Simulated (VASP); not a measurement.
# AlCo (P4/mmm) in VASP: further runs

The runs below take AlCo through single point, with PBE.

Program: VASP 6.6.1. These are calculated values, not measurements. Logs are shortened: lines on timing, memory, paths and dates and some standing lists are left out, and cuts for length are marked.

## 1. The cell of the first run

The structure is tetragonal, space group P4/mmm (No. 123). The conventional cell has a = 2.937 Å, b = 2.937 Å, c = 2.852 Å, α = 90.00°, β = 90.00°, γ = 90.00°. Within 3.3 Å of Al (site symmetry 4/mmm) lie 8 Co at 2.52 Å and 6 Al at 2.85 to 2.94 Å. Co (site symmetry 4/mmm) has 8 Al at 2.52 Å and 6 Co at 2.85 to 2.94 Å within 3.3 Å.

## 2. Single point, PBE (strain +0.0300 x Voigt [1, 1, 0, 0, 0, 0])

INCAR reads:

```
SYSTEM = AlCo
ALGO     = Fast           ! electronic algorithm
EDIFF    = 1E-6           ! SCF threshold, eV
ENCUT    = 520            ! plane-wave cutoff, eV
GGA      = PE             ! functional
ISIF     = 2              ! what is computed and relaxed
ISMEAR   = 0              ! smearing method
LASPH    = .True.         ! aspherical terms in the spheres
LCHARG   = .False.        ! write CHGCAR
LREAL    = .False.        ! projectors in reciprocal space
LWAVE    = .False.        ! write WAVECAR
NBANDS   = 13             ! bands
NELM     = 80             ! most SCF steps
PREC     = Accurate       ! precision mode
SIGMA    = 0.15           ! smearing width, eV
```

KPOINTS reads:

```
k-points
0
Gamma
  22 22 22
  0 0 0
```

POSCAR reads:

```
AlCo
1.0
    2.9374594817      0.0000000000      0.0000000000
    0.0000000000      2.9374594817      0.0000000000
    0.0000000000      0.0000000000      2.8519024094
Al Co
1 1
Direct
    0.0000000000      0.0000000000      0.0000000000
    0.5000000000      0.5000000000      0.5000000000
```

Potentials or basis: VASP PAW PBE potentials, release 64 (Al, Co).

On the command line:

```bash
> cat potpaw_PBE.64/Al/POTCAR potpaw_PBE.64/Co/POTCAR > POTCAR
> mpirun -np 1 vasp_std > vasp.out
```

OUTCAR:

```text
SYSTEM = AlCo
   EDIFF = 1E-6
   ENCUT = 520
   GGA = PE
   ISIF = 2
   ISMEAR = 0
   LASPH = .True.
   LREAL = .False.
   NELM = 80
   PREC = Accurate

 ion  position               nearest neighbor table
   1  0.000  0.000  0.000-   2 2.52   2 2.52   2 2.52   2 2.52   2 2.52   2 2.52   2 2.52   2 2.52

   2  0.500  0.500  0.500-   1 2.52   1 2.52   1 2.52   1 2.52   1 2.52   1 2.52   1 2.52   1 2.52

  LATTYP: Found a simple tetragonal cell.
 ALAT       =     2.9374594817
 C/A-ratio  =     0.9708737864

  Lattice vectors:

 A1 = (   2.9374594817,   0.0000000000,   0.0000000000)
 A2 = (   0.0000000000,   2.9374594817,   0.0000000000)
 A3 = (   0.0000000000,   0.0000000000,   2.8519024094)

Analysis of symmetry for initial positions (statically):
=====================================================================
 Subroutine PRICEL returns:
 Original cell was already a primitive cell.

 Routine SETGRP: Setting up the symmetry group for a
 simple tetragonal supercell.

 Subroutine GETGRP returns: Found 16 space group operations
 (whereof 16 operations were pure point group operations)
 out of a pool of 16 trial point group operations.

The static configuration has the point symmetry D_4h.

Analysis of symmetry for dynamics (positions and initial velocities):
=====================================================================
 Subroutine PRICEL returns:
 Original cell was already a primitive cell.

 Routine SETGRP: Setting up the symmetry group for a
 simple tetragonal supercell.

 Subroutine GETGRP returns: Found 16 space group operations
 (whereof 16 operations were pure point group operations)
 out of a pool of 16 trial point group operations.

The dynamic configuration has the point symmetry D_4h.

 Subroutine INISYM returns: Found 16 space group operations
 (whereof 16 operations are pure point group operations),
 and found     1 'primitive' translations

----------------------------------------------------------------------------------------

                                     Primitive cell

  volume of cell :      24.6081

  direct lattice vectors                    reciprocal lattice vectors
     2.937459482  0.000000000  0.000000000     0.340430228  0.000000000  0.000000000
     0.000000000  2.937459482  0.000000000     0.000000000  0.340430228  0.000000000
     0.000000000  0.000000000  2.851902409     0.000000000  0.000000000  0.350643134

  length of vectors
     2.937459482  2.937459482  2.851902409     0.340430228  0.340430228  0.350643134

  position of ions in fractional coordinates (direct lattice)
     0.000000000  0.000000000  0.000000000
     0.500000000  0.500000000  0.500000000

  ion indices of the primitive-cell ions
   primitive index   ion index
                 1           1
                 2           2

----------------------------------------------------------------------------------------

 KPOINTS: k-points

Automatic generation of k-mesh.
 Grid dimensions read from file:
 generate k-points for:   22   22   22

 Generating k-lattice:

  Cartesian coordinates                     Fractional coordinates (reciprocal lattice)
     0.015474101  0.000000000  0.000000000     0.045454545  0.000000000  0.000000000
     0.000000000  0.015474101  0.000000000     0.000000000  0.045454545  0.000000000
     0.000000000  0.000000000  0.015938324     0.000000000  0.000000000  0.045454545

  Length of vectors
     0.015474101  0.015474101  0.015938324

  Shift w.r.t. Gamma in fractional coordinates (k-lattice)
     0.000000000  0.000000000  0.000000000

 Subroutine IBZKPT returns following result:
 ===========================================

 Found    936 irreducible k-points:

 Following reciprocal coordinates:
            Coordinates               Weight
  0.000000  0.000000  0.000000      1.000000
  0.045455  0.000000  0.000000      4.000000
  0.090909  0.000000  0.000000      4.000000
  0.136364  0.000000  0.000000      4.000000
  0.181818  0.000000  0.000000      4.000000
  0.227273  0.000000  0.000000      4.000000
[... 16 lines left out ...]
  0.500000  0.045455  0.000000      4.000000
  0.090909  0.090909  0.000000      4.000000
 [... further k-points ...]
   k-points           NKPTS =    936   k-points in BZ     NKDIM =    936   number of bands    NBANDS=     13
   number of dos      NEDOS =    301   number of ions     NIONS =      2
   total plane-waves  NPLWV =  13824
   dimension x,y,z NGX =    24 NGY =   24 NGZ =   24
   dimension x,y,z NGXF=    48 NGYF=   48 NGZF=   48
   ions per type =               1   1
   NGX,Y,Z   is equivalent  to a cutoff of  13.58, 13.58, 13.99 a.u.
   NGXF,Y,Z  is equivalent  to a cutoff of  27.17, 27.17, 27.98 a.u.
 SYSTEM =  AlCo
   PREC   = accura    normal or accurate (medium, high low for compatibility)
   ISTART =      0    job   : 0-new  1-cont  2-samecut
   ICHARG =      2    charge: 1-file 2-atom 10-const
   ISPIN  =      1    spin polarized calculation?
   LNONCOLLINEAR =      F non collinear calculations
   LSORBIT =      F    spin-orbit coupling
   LASPH  =      T    aspherical Exc in radial PAW
   ENCUT  =  520.0 eV  38.22 Ry    6.18 a.u.   5.46  5.46  5.30*2*pi/ulx,y,z
   NELM   =     80;   NELMIN=  2; NELMDL= -5     # of ELM steps
   EDIFF  = 0.1E-05   stopping-criterion for ELM
   LREAL  =      F    real-space projection
   EDIFFG = 0.1E-04   stopping-criterion for IOM
   NSW    =      0    number of steps for IOM
   IBRION =     -1    ionic relax: 0-MD 1-quasi-New 2-CG
   NFREE  =      0    steps in history (QN), initial steepest desc. (CG)
   ISIF   =      2    stress and relaxation
   ISYM   =      2    0-nonsym 1-usesym 2-fastsym
   POTIM  = 0.5000    time-step for ionic-motion
   TEBEG  =    0.0;   TEEND  =   0.0 temperature during run
   PSTRESS=    0.0 pullay stress
   NELECT =      12.0000    total number of electrons
   NUPDOWN=      -1.0000    fix difference up-down
   EMIN   =  10.00;   EMAX   =-10.00  energy-range for DOS
   EFERMI =   0.00;   METHOD = LEGACY
   ISMEAR =     0;   SIGMA  =   0.15  broadening in eV -4-tet -1-fermi 0-gaus
   EFERMI_NEDOS =   21; number of points for ismear=-14 and -15
   IALGO  =     68    algorithm
   IMIX   =      4    mixing-type and parameters
     AMIX     =   0.40;   BMIX     =  1.00
     AMIX_MAG =   1.60;   BMIX_MAG =  1.00
  volume/ion in A,a.u.               =      12.30        83.03
  Fermi-wavevector in a.u.,A,eV,Ry     =   1.288573  2.435050 22.591399  1.660421
  Thomas-Fermi vector in A             =   2.420519
   LORBIT       =      0    0 simple, 1 ext, 2 COOP (PROOUT), +10 PAW based schemes
   GGA     = PE    functional components
   LHFCALC =     F    Hartree Fock is set to
   AEXX    =    0.0000 exact exchange contribution
   IVDW    =     0    specifies the selected vdW correction
   LEPSILON=     F    determine dielectric tensor
   LRPA    =     F    only Hartree local field effects (RPA)
 non-spin polarized calculation
 RMM-DIIS sequential band-by-band and
 Gauss-broadening in eV      SIGMA  =   0.15
  energy-cutoff  :      520.00
  volume of cell :       24.61
 maximum number of plane-waves:       679
 NGX is ok and might be reduce to    24
   NGX = 11   NGY = 11   NGZ = 11

 number of electron      12.0000002 magnetization

 Free energy of the ion-electron system (eV)
  ---------------------------------------------------
  ext. energy  EPLUGINS =         0.00000000
  ---------------------------------------------------
  free energy    TOTEN  =       -11.94325808 eV

  energy without entropy =      -11.93144440  energy(sigma->0) =      -11.93735124

 E-fermi :   9.7417     XC(G=0): -11.9714

 val. band max:        9.7371502156   @ k =   0.3636   0.3182   0.4545
 cond. band min:       9.7436575009   @ k =   0.4091   0.0000   0.4545
 fundamental gap:      0.0065072853
 Fermi energy:         9.7417276798

 k-point     1 :       0.0000    0.0000    0.0000
  band No.  band energies     occupation
      1      -0.8900      2.00000
      2       7.0581      2.00000
      3       7.1050      2.00000
      4       8.9367      2.00000
      5       9.0429      2.00000
      6       9.0429      2.00000
      7      15.1017      0.00000
      8      15.1017      0.00000
      9      16.1430      0.00000
     10      18.1570      0.00000
     11      18.3291      0.00000
     12      23.8152      0.00000
     13      30.6020      0.00000

 k-point     2 :       0.0455    0.0000    0.0000
  band No.  band energies     occupation
      1      -0.8532      2.00000
      2       7.0559      2.00000
      3       7.1112      2.00000
      4       8.9164      2.00000
      5       9.0258      2.00000
      6       9.0447      2.00000
      7      14.7204      0.00000
      8      15.1547      0.00000
      9      16.1927      0.00000
     10      18.2563      0.00000
     11      18.5932      0.00000
     12      23.9240      0.00000
     13      29.7001      0.00000

 k-point     3 :       0.0909    0.0000    0.0000
  band No.  band energies     occupation
      1      -0.7430      2.00000
      2       7.0393      2.00000
      3       7.1346      2.00000
      4       8.8587      2.00000
      5       8.9768      2.00000
      6       9.0501      2.00000
      7      13.9004      0.00000
      8      15.3110      0.00000
      9      16.3399      0.00000
     10      18.2600      0.00000
     11      19.3440      0.00000
     12      24.2650      0.00000
     13      28.6960      0.00000

 k-point     4 :       0.1364    0.0000    0.0000
  band No.  band energies     occupation
      1      -0.5602      2.00000
      2       6.9905      2.00000
      3       7.1770      2.00000
      4       8.7711      2.00000
      5       8.9017      2.00000
      6       9.0586      2.00000
      7      12.9801      0.00000
      8      15.5634      0.00000
      9      16.5789      0.00000
     10      18.2466      0.00000
     11      20.1425      0.00000
     12      24.8703      0.00000
     13      27.6082      0.00000

 k-point     5 :       0.1818    0.0000    0.0000
  band No.  band energies     occupation
      1      -0.3059      2.00000
      2       6.8849      2.00000
      3       7.2345      2.00000
      4       8.6642      2.00000
      5       8.8090      2.00000
      6       9.0696      2.00000
      7      12.0991      0.00000
      8      15.9018      0.00000
      9      16.9019      0.00000
     10      18.2259      0.00000
     11      20.8430      0.00000
     12      25.7507      0.00000
     13      26.5270      0.00000
[... 257 lines left out ...]
 k-point    22 :       0.4545    0.0455    0.0000
  band No.  band energies     occupation
      1       2.5951      2.00000
      2       3.9926      2.00000
      3       7.5973      2.00000
      4       8.1247      2.00000
      5       8.3430      2.00000
      6       9.1187      2.00000
      7       9.8605      0.26287
      8      17.7431      0.00000
      9      19.1463      0.00000
     10      20.2106      0.00000
     11      20.8527      0.00000
     12      21.8066      0.00000
     13      23.9793      0.00000

 k-point    23 :       0.5000    0.0455    0.0000
  band No.  band energies     occupation
      1       3.0977      2.00000
      2       3.4650      2.00000
      3       7.6092      2.00000
      4       8.1109      2.00000
      5       8.3305      2.00000
      6       9.1206      2.00000
      7       9.8405      0.35194
      8      17.8113      0.00000
      9      19.3491      0.00000
     10      20.5338      0.00000
     11      20.7291      0.00000
     12      21.2416      0.00000
     13      24.2007      0.00000

 k-point    24 :       0.0909    0.0909    0.0000
  band No.  band energies     occupation
      1      -0.5968      2.00000
      2       7.0505      2.00000
      3       7.1412      2.00000
      4       8.7720      2.00000
      5       8.9695      2.00000
      6       9.0003      2.00000
      7      13.8981      0.00000
      8      14.2766      0.00000
      9      16.5344      0.00000
     10      18.9707      0.00000
     11      19.8391      0.00000
     12      24.6669      0.00000
     13      27.1811      0.00000

 [... further k-points ...]

------------------------ aborting loop because EDIFF is reached ----------------------------------------

  FORCE on cell =-STRESS in cart. coord.  units (eV):
  Direction    XX          YY          ZZ          XY          YZ          ZX
  --------------------------------------------------------------------------------------
  -------------------------------------------------------------------------------------
  Total       -1.6770647     -1.6770647     -0.9951156      0.0000000      0.0000000      0.0000000
  in kB     -109.1897750   -109.1897750    -64.7896608      0.0000000      0.0000000      0.0000000
  external PRESSURE =     -94.3897369 kB  Pullay stress =       0.0000000 kB

 VOLUME and BASIS-vectors are now :
 -----------------------------------------------------------------------------
  energy-cutoff  :      520.00
  volume of cell :       24.61
      direct lattice vectors                 reciprocal lattice vectors
     2.937459482  0.000000000  0.000000000     0.340430228  0.000000000  0.000000000
     0.000000000  2.937459482  0.000000000     0.000000000  0.340430228  0.000000000
     0.000000000  0.000000000  2.851902409     0.000000000  0.000000000  0.350643134

 POSITION                                       TOTAL-FORCE (eV/Angst)
 -----------------------------------------------------------------------------------
      0.00000      0.00000      0.00000         0.000000      0.000000      0.000000
      1.46873      1.46873      1.42595         0.000000      0.000000      0.000000
 -----------------------------------------------------------------------------------
    total drift:                                0.000000     -0.000000     -0.000000

  FREE ENERGIE OF THE ION-ELECTRON SYSTEM (eV)
  ---------------------------------------------------
  free  energy   TOTEN  =       -11.9432580802 eV

  energy  without entropy=      -11.9314444041  energy(sigma->0) =      -11.93735124
```

Wall time 3.4 min (1 thread of AMD EPYC 7R13 (Zen 3), shared host); peak memory 0.38 GiB.

Results:

```yaml
Free_energy: -11.9433 eV
Pressure: -9.4 GPa
Band_gap_on_the_k_mesh: zero (bands 6 and 7 overlap by 2.64 eV)
```

Stress tensor (GPa, compression positive):
```
-10.92   0.00   0.00
  0.00 -10.92   0.00
  0.00   0.00  -6.48
```

Caveat: the cell differs from its parent crystal (strain +0.0300 x Voigt [1, 1, 0, 0, 0, 0]); the cell stands under tension; the run has no spin polarisation. Spin polarisation is off, so any magnetic state and its effect on volume and gap are missing.

## 3. Single point, PBE (strain +0.0450 x Voigt [1, 1, 0, 0, 0, 0])

INCAR reads:

```
PREC     = Accurate       # precision mode
ENCUT    = 520            # plane-wave cutoff, eV
EDIFF    = 1E-7           # SCF threshold, eV
ISMEAR   = 0              # smearing method
SIGMA    = 0.15           # smearing width, eV
LREAL    = F              # projectors in reciprocal space
LASPH    = T              # aspherical terms in the spheres
NELM     = 80             # most SCF steps
ALGO     = Fast           # electronic algorithm
ISIF     = 2              # what is computed and relaxed
LWAVE    = F              # write WAVECAR
LCHARG   = F              # write CHGCAR
GGA      = PE             # functional
NBANDS   = 13             # bands
```

KPOINTS reads:

```
regular mesh
0
Gamma
  22 22 22
```

POSCAR reads:

```
AlCo
1.0
    2.9802380178      0.0000000000      0.0000000000
    0.0000000000      2.9802380178      0.0000000000
    0.0000000000      0.0000000000      2.8519024094
Al Co
1 1
Direct
    0.0000000000      0.0000000000      0.0000000000
    0.5000000000      0.5000000000      0.5000000000
```

Potentials or basis: VASP PAW PBE potentials, release 64 (Al, Co).

On the command line:

```bash
> cat potpaw_PBE.64/Al/POTCAR potpaw_PBE.64/Co/POTCAR > POTCAR
> mpirun -np 1 vasp_std > vasp.out
```

Run time: 3.9 min. Hardware: 1 thread of AMD EPYC 7R13 (Zen 3), shared host; peak memory 0.39 GiB.

The run converged. Its results:

- Free energy: -11.8853 eV
- Pressure: -12.8 GPa
- Band gap on the k mesh: zero (bands 6 and 7 overlap by 2.65 eV)

Stress tensor (GPa, compression positive):
```
-14.94   0.00   0.00
  0.00 -14.94   0.00
  0.00   0.00  -8.63
```

Levels at points of the mesh, in eV from the Fermi level:
```tsv
k point	band 4	band 5	band 6	band 7	band 8	band 9
(0.00, 0.00, 0.00)	-0.78	-0.63	-0.63	5.09	5.09	6.61
(0.50, 0.00, 0.00)	-1.57	-1.28	-0.55	0.07	8.26	9.65
(0.50, 0.50, 0.00)	-2.62	-1.12	-1.12	-0.25	1.96	2.76
(0.00, 0.00, 0.50)	-1.54	-1.54	-0.66	0.43	8.34	9.80
(0.50, 0.00, 0.50)	-2.20	-1.34	-1.31	-0.13	2.37	3.11
(0.50, 0.50, 0.50)	-0.20	-0.06	2.41	2.41	2.54	3.37
```

Caveat: the cell differs from its parent crystal (strain +0.0450 x Voigt [1, 1, 0, 0, 0, 0]); the cell stands under tension; the run has no spin polarisation.
